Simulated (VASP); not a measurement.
# P in VASP: single point with LDA

Aim: the single point of P with LDA.

All numbers are computed with VASP 6.6.1; they aren't measurements. Logs are shortened: lines on timing, memory, paths and dates and some standing lists are left out, and cuts for length are marked.

## (1) The cell of the first run

The cell holds a sheet with vacuum, 4 atoms: a = 3.271 Å, b = 4.366 Å, c = 28.000 Å, α = 90.00°, β = 90.00°, γ = 90.00°.

## (2) Single point, LDA

INCAR

```
  PREC = Accurate
  ENCUT = 400
  EDIFF = 1E-6
  ISMEAR = 0
  SIGMA = 0.03
  LREAL = False
  LASPH = True
  NELM = 120
  ALGO = Normal
  ISIF = 2
  LWAVE = False
  LCHARG = False
  LDIPOL = True
  IDIPOL = 3
  DIPOL = 0.5 0.5 0.287
  NBANDS = 18
  GGA_COMPAT = False
  NELMDL = -8
```

KPOINTS

```
Automatic mesh
0
Gamma
  10 8 1
```

POSCAR

```
P
1.0
    3.2706073530      0.0000000000      0.0000000000
    0.0000000000      4.3658425402      0.0000000000
    0.0000000000      0.0000000000     27.9999999997
P
4
Direct
    0.0000000000      0.0810079448      0.2497825410
    0.5000000000      0.4189920552      0.2497825410
    0.5000000000      0.5810079448      0.3252174590
    0.0000000000      0.9189920552      0.3252174590
```

Potentials or basis: VASP PAW LDA potentials, release 64 (P).

Command:

```sh
> cat potpaw_LDA.64/P/POTCAR > POTCAR
> mpirun -np 1 vasp_std > vasp.out
```

OUTCAR:

```text
PREC = Accurate
   ENCUT = 400
   EDIFF = 1E-6
   ISMEAR = 0
   LREAL = False
   LASPH = True
   NELM = 120
   ISIF = 2
   NELMDL = -8

 ion  position               nearest neighbor table
   1  0.000  0.081  0.250-   2 2.20   2 2.20   4 2.23
   2  0.500  0.419  0.250-   1 2.20   1 2.20   3 2.23
   3  0.500  0.581  0.325-   4 2.20   4 2.20   2 2.23
   4  0.000  0.919  0.325-   3 2.20   3 2.20   1 2.23

  LATTYP: Found a simple orthorhombic cell.
 ALAT       =     3.2706073530
 B/A-ratio  =     1.3348721106
 C/A-ratio  =     8.5611010365

  Lattice vectors:

 A1 = (   3.2706073530,   0.0000000000,   0.0000000000)
 A2 = (   0.0000000000,   4.3658425402,   0.0000000000)
 A3 = (   0.0000000000,   0.0000000000,  27.9999999997)

Analysis of symmetry for initial positions (statically):
=====================================================================
 Subroutine PRICEL returns:
 Original cell was already a primitive cell.

 Routine SETGRP: Setting up the symmetry group for a
 simple orthorhombic supercell.

 Subroutine GETGRP returns: Found  8 space group operations
 (whereof  2 operations were pure point group operations)
 out of a pool of  8 trial point group operations.

The static configuration has the point symmetry C_1h.
 The point group associated with its full space group is D_2h.

Analysis of symmetry for dynamics (positions and initial velocities):
=====================================================================
 Subroutine PRICEL returns:
 Original cell was already a primitive cell.

 Routine SETGRP: Setting up the symmetry group for a
 simple orthorhombic supercell.

 Subroutine GETGRP returns: Found  8 space group operations
 (whereof  2 operations were pure point group operations)
 out of a pool of  8 trial point group operations.

The dynamic configuration has the point symmetry C_1h.
 The point group associated with its full space group is D_2h.

 Subroutine INISYM returns: Found  8 space group operations
 (whereof  2 operations are pure point group operations),
 and found     1 'primitive' translations

----------------------------------------------------------------------------------------

                                     Primitive cell

  volume of cell :     399.8108

  direct lattice vectors                    reciprocal lattice vectors
     3.270607353  0.000000000  0.000000000     0.305753608  0.000000000  0.000000000
     0.000000000  4.365842540  0.000000000     0.000000000  0.229050863  0.000000000
     0.000000000  0.000000000 28.000000000     0.000000000  0.000000000  0.035714286

  length of vectors
     3.270607353  4.365842540 28.000000000     0.305753608  0.229050863  0.035714286

  position of ions in fractional coordinates (direct lattice)
     0.000000000  0.081007945  0.249782541
     0.500000000  0.418992055  0.249782541
     0.500000000  0.581007945  0.325217459
     0.000000000  0.918992055  0.325217459

  ion indices of the primitive-cell ions
   primitive index   ion index
                 1           1
                 2           2
                 3           3
                 4           4

----------------------------------------------------------------------------------------

 KPOINTS: Automatic mesh

Automatic generation of k-mesh.
 Grid dimensions read from file:
 generate k-points for:   10    8    1

 Generating k-lattice:

  Cartesian coordinates                     Fractional coordinates (reciprocal lattice)
     0.030575361  0.000000000  0.000000000     0.100000000  0.000000000  0.000000000
     0.000000000  0.028631358  0.000000000     0.000000000  0.125000000  0.000000000
     0.000000000  0.000000000  0.035714286     0.000000000  0.000000000  1.000000000

  Length of vectors
     0.030575361  0.028631358  0.035714286

  Shift w.r.t. Gamma in fractional coordinates (k-lattice)
     0.000000000  0.000000000  0.000000000

 Subroutine IBZKPT returns following result:
 ===========================================

 Found     30 irreducible k-points:

 Following reciprocal coordinates:
            Coordinates               Weight
  0.000000  0.000000  0.000000      1.000000
  0.100000  0.000000  0.000000      2.000000
  0.200000  0.000000  0.000000      2.000000
  0.300000  0.000000  0.000000      2.000000
  0.400000  0.000000  0.000000      2.000000
  0.500000  0.000000  0.000000      1.000000
[... 16 lines left out ...]
  0.400000  0.375000  0.000000      4.000000
  0.500000  0.375000  0.000000      2.000000
 [... further k-points ...]
   k-points           NKPTS =     30   k-points in BZ     NKDIM =     30   number of bands    NBANDS=     18
   number of dos      NEDOS =    301   number of ions     NIONS =      4
   total plane-waves  NPLWV = 129024
   dimension x,y,z NGX =    24 NGY =   28 NGZ =  192
   dimension x,y,z NGXF=    48 NGYF=   56 NGZF=  384
   ions per type =               4
   NGX,Y,Z   is equivalent  to a cutoff of  12.20, 10.66, 11.40 a.u.
   NGXF,Y,Z  is equivalent  to a cutoff of  24.40, 21.32, 22.80 a.u.
 SYSTEM =  unknown system
   PREC   = accura    normal or accurate (medium, high low for compatibility)
   ISTART =      0    job   : 0-new  1-cont  2-samecut
   ICHARG =      2    charge: 1-file 2-atom 10-const
   ISPIN  =      1    spin polarized calculation?
   LNONCOLLINEAR =      F non collinear calculations
   LSORBIT =      F    spin-orbit coupling
   LASPH  =      T    aspherical Exc in radial PAW
   ENCUT  =  400.0 eV  29.40 Ry    5.42 a.u.   5.33  7.12 45.66*2*pi/ulx,y,z
   NELM   =    120;   NELMIN=  2; NELMDL= -8     # of ELM steps
   EDIFF  = 0.1E-05   stopping-criterion for ELM
   LREAL  =      F    real-space projection
   EDIFFG = 0.1E-04   stopping-criterion for IOM
   NSW    =      0    number of steps for IOM
   IBRION =     -1    ionic relax: 0-MD 1-quasi-New 2-CG
   NFREE  =      0    steps in history (QN), initial steepest desc. (CG)
   ISIF   =      2    stress and relaxation
   ISYM   =      2    0-nonsym 1-usesym 2-fastsym
   POTIM  = 0.5000    time-step for ionic-motion
   TEBEG  =    0.0;   TEEND  =   0.0 temperature during run
   PSTRESS=    0.0 pullay stress
   NELECT =      20.0000    total number of electrons
   NUPDOWN=      -1.0000    fix difference up-down
   EMIN   =  10.00;   EMAX   =-10.00  energy-range for DOS
   EFERMI =   0.00;   METHOD = LEGACY
   ISMEAR =     0;   SIGMA  =   0.03  broadening in eV -4-tet -1-fermi 0-gaus
   EFERMI_NEDOS =   21; number of points for ismear=-14 and -15
   IALGO  =     38    algorithm
   IMIX   =      4    mixing-type and parameters
     AMIX     =   0.40;   BMIX     =  1.00
     AMIX_MAG =   1.60;   BMIX_MAG =  1.00
  volume/ion in A,a.u.               =      99.95       674.51
  Fermi-wavevector in a.u.,A,eV,Ry     =   0.603207  1.139897  4.950605  0.363859
  Thomas-Fermi vector in A             =   1.656103
   LORBIT       =      0    0 simple, 1 ext, 2 COOP (PROOUT), +10 PAW based schemes
   GGA     = CA    functional components
   LHFCALC =     F    Hartree Fock is set to
   AEXX    =    0.0000 exact exchange contribution
   IVDW    =     0    specifies the selected vdW correction
   LEPSILON=     F    determine dielectric tensor
   LRPA    =     F    only Hartree local field effects (RPA)
 non-spin polarized calculation
 Gauss-broadening in eV      SIGMA  =   0.03
  energy-cutoff  :      400.00
  volume of cell :      399.81
 maximum number of plane-waves:      7316
 NGX is ok and might be reduce to    24

 dipolmoment           0.000000      0.000000     -0.000058 electrons x Angstroem

 number of electron      19.9999998 magnetization

 dipolmoment           0.000000      0.000000      0.000002 electrons x Angstroem

 Free energy of the ion-electron system (eV)
  ---------------------------------------------------
  ext. energy  EPLUGINS =         0.00000000
  ---------------------------------------------------
  free energy    TOTEN  =       -23.76003795 eV

  energy without entropy =      -23.76003795  energy(sigma->0) =      -23.76003795

 E-fermi :  -2.7580     XC(G=0):  -2.3000

 val. band max:       -2.9324575854   @ k =   0.0000   0.0000   0.0000
 cond. band min:      -2.3484379392   @ k =   0.0000   0.0000   0.0000
 fundamental gap:      0.5840196463
 Fermi energy:        -2.7580205037

 k-point     1 :       0.0000    0.0000    0.0000
  band No.  band energies     occupation
      1     -18.3094      2.00000
      2     -15.5964      2.00000
      3     -11.9498      2.00000
      4      -8.8908      2.00000
      5      -7.8538      2.00000
      6      -7.3634      2.00000
[... 10 lines left out ...]
     17       2.1814      0.00000
     18       2.4237      0.00000

 k-point     2 :       0.1000    0.0000    0.0000
  band No.  band energies     occupation
      1     -18.1873      2.00000
      2     -15.4700      2.00000
      3     -12.0238      2.00000
      4      -8.7936      2.00000
      5      -7.7429      2.00000
      6      -7.5049      2.00000
[... 10 lines left out ...]
     17       2.3228      0.00000
     18       2.5231      0.00000

 k-point     3 :       0.2000    0.0000    0.0000
  band No.  band energies     occupation
      1     -17.8231      2.00000
      2     -15.0918      2.00000
      3     -12.3676      2.00000
      4      -8.5154      2.00000
      5      -8.3211      2.00000
      6      -8.0696      2.00000
[... 10 lines left out ...]
     17       2.0874      0.00000
     18       2.5133      0.00000

 k-point     4 :       0.3000    0.0000    0.0000
  band No.  band energies     occupation
      1     -17.2240      2.00000
      2     -14.4653      2.00000
      3     -13.1639      2.00000
      4      -9.7395      2.00000
      5      -8.4174      2.00000
      6      -8.1124      2.00000
[... 10 lines left out ...]
     17       2.6869      0.00000
     18       2.7282      0.00000

 k-point     5 :       0.4000    0.0000    0.0000
  band No.  band energies     occupation
      1     -16.4050      2.00000
      2     -14.2658      2.00000
      3     -13.5971      2.00000
      4     -11.1945      2.00000
      5      -8.2011      2.00000
      6      -7.7618      2.00000
[... 10 lines left out ...]
     17       3.4929      0.00000
     18       3.5069      0.00000

 k-point     6 :       0.5000    0.0000    0.0000
  band No.  band energies     occupation
      1     -15.3968      2.00000
      2     -15.3968      2.00000
      3     -12.4991      2.00000
      4     -12.4991      2.00000
      5      -7.8152      2.00000
      6      -7.8152      2.00000
[... 307 lines left out ...]
 k-point    21 :       0.2000    0.3750    0.0000
  band No.  band energies     occupation
      1     -17.0715      2.00000
      2     -15.9864      2.00000
      3     -12.0135      2.00000
      4     -10.7388      2.00000
      5      -8.4070      2.00000
      6      -7.6414      2.00000
[... 10 lines left out ...]
     17       2.6900      0.00000
     18       3.1202      0.00000

 k-point    22 :       0.3000    0.3750    0.0000
  band No.  band energies     occupation
      1     -16.5002      2.00000
      2     -15.4558      2.00000
      3     -12.2321      2.00000
      4     -10.9626      2.00000
      5      -9.2112      2.00000
      6      -8.5224      2.00000
[... 10 lines left out ...]
     17       3.5814      0.00000
     18       3.8937      0.00000

 k-point    23 :       0.4000    0.3750    0.0000
  band No.  band energies     occupation
      1     -15.7545      2.00000
      2     -14.9036      2.00000
      3     -12.8354      2.00000
      4     -11.8731      2.00000
      5      -9.0546      2.00000
      6      -8.3194      2.00000
[... 10 lines left out ...]
     17       3.5792      0.00000
     18       3.8406      0.00000

 k-point    24 :       0.5000    0.3750    0.0000
  band No.  band energies     occupation
      1     -15.0056      2.00000
      2     -15.0056      2.00000
      3     -12.7840      2.00000
      4     -12.7840      2.00000
      5      -8.3251      2.00000
      6      -8.3251      2.00000
[... 10 lines left out ...]
     17       3.0772      0.00000
     18       3.0772      0.00000

 [... further k-points ...]

------------------------ aborting loop because EDIFF is reached ----------------------------------------

 vacuum level on the upper side and lower side of the slab       (xc-potential included)        -0.010        -0.010

  FORCE on cell =-STRESS in cart. coord.  units (eV):
  Direction    XX          YY          ZZ          XY          YZ          ZX
  --------------------------------------------------------------------------------------
  -------------------------------------------------------------------------------------
  Total       -0.1090427     -0.1455202     -0.1529969      0.0000000      0.0000000      0.0000000
  in kB       -0.4369712     -0.5831489     -0.6131104      0.0000000      0.0000000      0.0000000
  external PRESSURE =      -0.5444102 kB  Pullay stress =       0.0000000 kB

 VOLUME and BASIS-vectors are now :
 -----------------------------------------------------------------------------
  energy-cutoff  :      400.00
  volume of cell :      399.81
      direct lattice vectors                 reciprocal lattice vectors
     3.270607353  0.000000000  0.000000000     0.305753608  0.000000000  0.000000000
     0.000000000  4.365842540  0.000000000     0.000000000  0.229050863  0.000000000
     0.000000000  0.000000000 28.000000000     0.000000000  0.000000000  0.035714286

 POSITION                                       TOTAL-FORCE (eV/Angst)
 -----------------------------------------------------------------------------------
      0.00000      0.35367      6.99391         0.000000      0.033690      0.034064
      1.63530      1.82925      6.99391        -0.000000     -0.033690      0.034064
      1.63530      2.53659      9.10609         0.000000      0.033690     -0.034064
      0.00000      4.01217      9.10609        -0.000000     -0.033690     -0.034064
 -----------------------------------------------------------------------------------
    total drift:                               -0.000000      0.000000      0.000036

  FREE ENERGIE OF THE ION-ELECTRON SYSTEM (eV)
  ---------------------------------------------------
  free  energy   TOTEN  =       -23.7600379531 eV

  energy  without entropy=      -23.7600379531  energy(sigma->0) =      -23.76003795

 vacuum level on the upper side and lower side of the slab         2.093         2.093
```

It took 4.4 min on 1 thread of Intel Xeon 8481C, shared host; peak memory 0.32 GiB.

Results:

* Free energy: -23.7600 eV
* Largest force: 0.048 eV/Å
* Band gap on the k mesh: 0.58 eV

Forces on the atoms (eV/Å):
```
P    0.000  0.034  0.034
P    0.000 -0.034  0.034
P    0.000  0.034 -0.034
P    0.000 -0.034 -0.034
```
